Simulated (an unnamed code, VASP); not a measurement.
ZrO2 in VASP and in the unnamed code

POSCAR

```
ZrO2
1.0
    0.0000000000      2.5192664499      2.5192664499
    2.5192664499      0.0000000000      2.5192664499
    2.5192664499      2.5192664499      0.0000000000
Zr O
1 2
Direct
    0.0000000000      0.0000000000      0.0000000000
    0.2500000000      0.2500000000      0.2500000000
    0.7500000000      0.7500000000      0.7500000000
```

Contents of INCAR.step1:

```
PREC     = Accurate       # precision mode
ENCUT    = 660            # plane-wave cutoff, eV
ISMEAR   = 0              # smearing method
SIGMA    = 0.01           # smearing width, eV
LREAL    = False          # projectors in reciprocal space
LASPH    = True           # aspherical terms in the spheres
NELM     = 200            # most SCF steps
LNONCOLLINEAR= True           # non-collinear magnetism
MAGMOM   = 0 0 0 0 0 0 0 0 0 # initial moments
LSORBIT  = True           # spin-orbit coupling
GGA_COMPAT= False        
LMAXMIX  = 4              # l up to which the mixer works
NBANDS   = 37             # bands
GGA      = PE             # functional
ALGO     = Normal         # electronic algorithm
EDIFF    = 1E-5           # SCF threshold, eV
LWAVE    = True           # write WAVECAR
LCHARG   = False          # write CHGCAR
```

The input INCAR.step2:

```
PREC     = Accurate       # precision mode
ENCUT    = 660            # plane-wave cutoff, eV
EDIFF    = 1E-6           # SCF threshold, eV
ISMEAR   = 0              # smearing method
SIGMA    = 0.01           # smearing width, eV
LREAL    = False          # projectors in reciprocal space
LASPH    = True           # aspherical terms in the spheres
NELM     = 200            # most SCF steps
ALGO     = Normal         # electronic algorithm
ISIF     = 2              # what is computed and relaxed
LWAVE    = False          # write WAVECAR
LCHARG   = False          # write CHGCAR
LNONCOLLINEAR= True           # non-collinear magnetism
MAGMOM   = 0 0 0 0 0 0 0 0 0 # initial moments
LORBIT   = 11             # projections on sites
LSORBIT  = True           # spin-orbit coupling
GGA_COMPAT= False        
LORBMOM  = True         
LMAXMIX  = 4              # l up to which the mixer works
METAGGA  = R2SCAN         # meta-GGA
LMIXTAU  = True         
NBANDS   = 37             # bands
ISTART   = 1
```

Contents of KPOINTS:

```
regular mesh
0
Gamma
  8 8 8
```

Input for the unnamed code:

```yaml
crystal:
  lattice:
    - [0.0, 2.5192664499, 2.5192664499]
    - [2.5192664499, 0.0, 2.5192664499]
    - [2.5192664499, 2.5192664499, 0.0]
  atoms:
    - { symbol: Zr, position: [0.0, 0.0, 0.0] }
    - { symbol: O, position: [0.25, 0.25, 0.25] }
    - { symbol: O, position: [0.75, 0.75, 0.75] }
kpoints:
  mp_grid: { grid: [8, 8, 8] }
  band_path:
    path:
      - [0.0, 0.0, 0.0]
      - [0.5, 0.0, 0.5]
      - [0.625, 0.25, 0.625]
      - [0.375, 0.375, 0.75]
      - [0.5, 0.5, 0.5]
      - [0.5, 0.25, 0.75]
      - [0.0, 0.5, 0.5]
    npoints: 1
hamiltonian:
  xc: r2scan
scf:
  occupations: { method: fixed }
  n_extra_bands: 8
magnetization:
  noncollinear: true
  spin_orbit: true
output:
  forces: true
  stress: true
  eigenvalues: true
  write_density: true
  write_potential: true
  elf: true
  volumetric_format: npy
```

Change from the starting cell: hydrostatic strain -1.0%.

Alike in both runs: task single point; functional r2SCAN; k mesh 8 × 8 × 8; non-collinear spin, spin-orbit coupling.

```csv
,VASP,unnamed code
version,VASP 6.6.1,unnamed code
potentials or method,"VASP PAW PBE potentials, release 64 (Zr_sv, O)","plane waves, PAW"
plane-wave cutoff (eV),660,500
occupations,"gaussian, width 0.01 eV",fixed
valence electrons in the cell,24,24
```

The unnamed code gave:

```
pressure (GPa) : 8.2
```

Question: Estimate VASP's values.

Answer: Pressure (GPa): 8.3.

VASP's potentials were made for PBE, not for r2SCAN.

How long it took:

|  | VASP | unnamed code |
| --- | --- | --- |
| wall time | not given | 3.6 s |
| run on | 1 core | 2 threads |
| processor | virtual AMD Turin | AMD EPYC 7R13 (Zen 3) |
| GPUs | none | 1 NVIDIA H100 GPU |
| launch command | `mpirun -np 1 vasp_ncl > vasp.out` | not recorded |

Each run was timed once on a host shared with other jobs, which can slow it. A time includes anything else that the run computed. The unnamed code was a development build.
